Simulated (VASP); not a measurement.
Wanted: the native input for a VASP 6.6.1 run.

```
Task                   : relaxation of the atoms
Functional             : LDA
Potentials or basis    : VASP PAW LDA potentials, release 64 (Si, As)
Cutoff                 : 520 eV
k mesh                 : 1 × 1 × 1
Occupations            : gaussian, width 0.05 eV
Spin                   : collinear spin
Dipole correction      : no
Further INCAR settings : LREAL = Auto; ALGO = Normal; EDIFF = 1e-07; IBRION = 2; EDIFFG = -0.03; NSW = 80
```

The structure of Si62As (a cell with a defect) lies in POSCAR:

```
Si62As
1.0
   10.8600000000      0.0000000000      0.0000000000
    0.0000000000     10.8600000000      0.0000000000
    0.0000000000      0.0000000000     10.8600000000
Si As
62 1
Direct
    0.4957049000     -0.0046729000     -0.0027533000
    0.6271058000      0.1250552000      0.1192914000
    0.7467372000      0.2503074000     -0.0023125000
    0.8756303000      0.3772459000      0.1252016000
    0.7487525000     -0.0026468000      0.2486360000
    0.8765426000      0.1207764000      0.3736772000
   -0.0022557000      0.0010652000     -0.0072716000
    0.1274568000      0.1212953000      0.1275901000
    0.2561652000      0.2526105000     -0.0051644000
    0.3747995000      0.3715722000      0.1225431000
    0.5001872000      0.5013910000     -0.0004594000
    0.6276274000      0.6258875000      0.1242650000
    0.7552990000      0.7510701000      0.0023152000
    0.8715143000      0.8747064000      0.1288798000
    0.2543608000      0.0016339000      0.2517600000
    0.3770480000      0.1247987000      0.3735927000
    0.4965378000      0.2507311000      0.2498632000
    0.8726909000      0.6274152000      0.3736494000
    0.5019655000      0.0017321000      0.4955532000
    0.6257077000      0.1291471000      0.6275078000
    0.7530795000      0.2489571000      0.4999789000
    0.8736634000      0.3736830000      0.6262541000
    0.7566866000     -0.0007795000      0.7477414000
    0.8777429000      0.1284475000      0.8704108000
    0.0059371000      0.4954599000     -0.0015531000
    0.1280794000      0.6264911000      0.1246214000
    0.2506761000      0.7466304000      0.0055141000
    0.3718763000      0.8752302000      0.1273138000
   -0.0010404000      0.2469774000      0.2504567000
    0.1260892000      0.3751581000      0.3762992000
    0.2509632000      0.5014244000      0.2517108000
    0.3762482000      0.6217513000      0.3723962000
    0.5001851000      0.7481074000      0.2518294000
    0.6211268000      0.8727314000      0.3757572000
   -0.0021288000      0.0051418000      0.5020204000
    0.1270257000      0.1234971000      0.6247065000
    0.2495004000      0.2465567000      0.4984904000
    0.3768695000      0.3734096000      0.6275482000
    0.4987615000      0.4998467000      0.4982541000
    0.6188190000      0.6274551000      0.6257313000
    0.7514568000      0.7504660000      0.4943786000
    0.8742028000      0.8782860000      0.6241943000
    0.2538853000      0.0011185000      0.7478770000
    0.3756945000      0.1222971000      0.8742982000
    0.4979687000      0.2496218000      0.7467498000
    0.6249197000      0.3740010000      0.8756175000
    0.7511503000      0.4994715000      0.7555570000
    0.8805185000      0.6266277000      0.8732480000
    0.0020763000      0.7472631000      0.2483043000
    0.1263867000      0.8749728000      0.3788943000
    0.0005823000      0.5022184000      0.4998902000
    0.1279225000      0.6245119000      0.6260622000
    0.2492017000      0.7507638000      0.4992789000
    0.3734095000      0.8718028000      0.6261746000
   -0.0027677000      0.2491124000      0.7508612000
    0.1225748000      0.3803769000      0.8751841000
    0.2507130000      0.5030453000      0.7499016000
    0.3775996000      0.6245017000      0.8736561000
    0.5021780000      0.7476080000      0.7452553000
    0.6281672000      0.8754288000      0.8735066000
   -0.0016057000      0.7473968000      0.7500409000
    0.1236863000      0.8801146000      0.8718516000
    0.7549693000      0.4983945000      0.2520529000
```

These files were run (other wordings do the same):

INCAR

```
SYSTEM = Si62As
  ALGO = Normal
  EDIFF = 1E-7
  EDIFFG = -0.03
  ENCUT = 520
  IBRION = 2
  ISIF = 2
  ISMEAR = 0
  ISPIN = 2
  LASPH = .TRUE.
  LCHARG = .FALSE.
  LORBIT = 11
  LREAL = Auto
  LUSENCCL = .FALSE.
  LWAVE = .FALSE.
  MAGMOM = 0 0 0 0 0 0 0 0 0 0 0 0 0 0 0 0 0 0 0 0 0 0 0 0 0 0 0 0 0 0 0 0 0 0 0 0 0 0 0 0 0 0 0 0 0 0 0 0 0 0 0 0 0 0 0 0 0 0 0 0 0 0 1
  NELM = 150
  NSW = 80
  PREC = Accurate
  SIGMA = 0.05
```

KPOINTS

```
k-points
0
G
  1 1 1
  0 0 0
```

Potentials or basis: VASP PAW LDA potentials, release 64 (Si, As).

Launch:

```bash
$ cat potpaw_LDA.64/Si/POTCAR potpaw_LDA.64/As/POTCAR > POTCAR
$ mpirun -np 1 vasp_gam > vasp.out
```

Results of the run:

- Energy gained by relaxing: 21.4 meV/atom
- Ionic steps: 16
- Pressure after relaxing: -1.2 GPa
- Largest force after relaxing: 0.023 eV/Å
- Net moment: 0.00 μB per cell
- Valence electrons inside the program's atomic spheres: Si 1.70, 1.71, 1.68, 1.66 (each value once); As 2.80

Caveat: the k points lie up to 0.58 Å⁻¹ apart.

Run time: 8.8 min on 1 × NVIDIA H100 80GB with 1 thread of Intel Xeon 8481C, with other jobs on the host, peak memory 1.8 GiB.
